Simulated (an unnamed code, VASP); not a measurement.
# Two plane-wave programs on TaN

Contents of INCAR:

```
ALGO = Normal ; EDIFF = 1E-6
ENCUT = 600 ; GGA = PE
GGA_COMPAT = F ; ISIF = 2
ISMEAR = 0 ; LASPH = T
LCHARG = T ; LELF = T
LREAL = F ; LVHAR = T
LWAVE = F ; NBANDS = 15
NELM = 120 ; PREC = Accurate
SIGMA = 0.1
```

File KPOINTS:

```
k-points
0
Gamma
  15 15 14
```

Contents of POSCAR:

```
TaN
1.0
    3.0661663133      0.0000000000      0.0000000000
   -1.5330831567      2.6553779196      0.0000000000
    0.0000000000      0.0000000000      3.0585096797
Ta N
1 1
Direct
    0.6666666700      0.3333333300      0.0000000000
    0.0000000000      0.0000000000      0.5000000000
```

Input for the unnamed code:

```yaml
crystal:
  lattice:
    - [3.0661663133, 0.0, 0.0]
    - [-1.5330831567, 2.6553779196, 0.0]
    - [0.0, 0.0, 3.0585096797]
  atoms:
    - { symbol: Ta, position: [0.66666667, 0.33333333, 0.0] }
    - { symbol: "N", position: [0.0, 0.0, 0.5] }
basis:
  ecutwfc: 420
kpoints:
  mp_grid: { grid: [15, 15, 14] }
hamiltonian:
  xc: pbe
scf:
  occupations: { method: gaussian, width: 0.1 }
output:
  forces: true
  stress: true
  eigenvalues: true
```

Alike in both runs: task single point; functional PBE; k mesh 15 × 15 × 14; occupations gaussian, width 0.1 eV; no spin polarisation.

```csv
,VASP,unnamed code
version,VASP 6.6.1,unnamed code
potentials or method,"VASP PAW PBE potentials, release 64 (Ta_pv, N), cutoff 600 eV","scalar-relativistic, plane waves, PAW"
valence electrons in the cell,16,18
```

|  | VASP | unnamed code | unnamed code less VASP |
| --- | --- | --- | --- |
| gap on the k mesh at the Fermi level (eV) | none | none | - |
| pressure (GPa) | -33.2 | -33.4 | -0.16 |
| traceless stress, the component that is largest in VASP (GPa) | -7.19 | -7.24 | -0.050 |

A gap of «none» marks a metal or a gap that the smearing closes. Both programs put the cell under strong tension, so it lies far from rest at this level. VASP's potentials hold 16 valence electrons a cell and the unnamed code's 18, so a difference there can come from the potentials and not from the codes.

Neither program's run includes spin-orbit coupling. Noted on VASP's run: the cell as given lies far from equilibrium.

How long it took:

|  | unnamed code | VASP |
| --- | --- | --- |
| wall time | 11 s | not given |
| run on | 1 thread | 1 core |
| processor | not recorded | Intel Xeon 6975P-C |
| launch command | `dft run input.yaml --threads 1 --pin off --max-ram 1331MiB --backend cpu --events-out ev --progress --plain --runs-dir out` | `mpirun -np 1 vasp_std > vasp.out` |

Each time is that of a single run on a shared host, so it is rough. A run may also have computed things that aren't shown. The unnamed code was a development build.
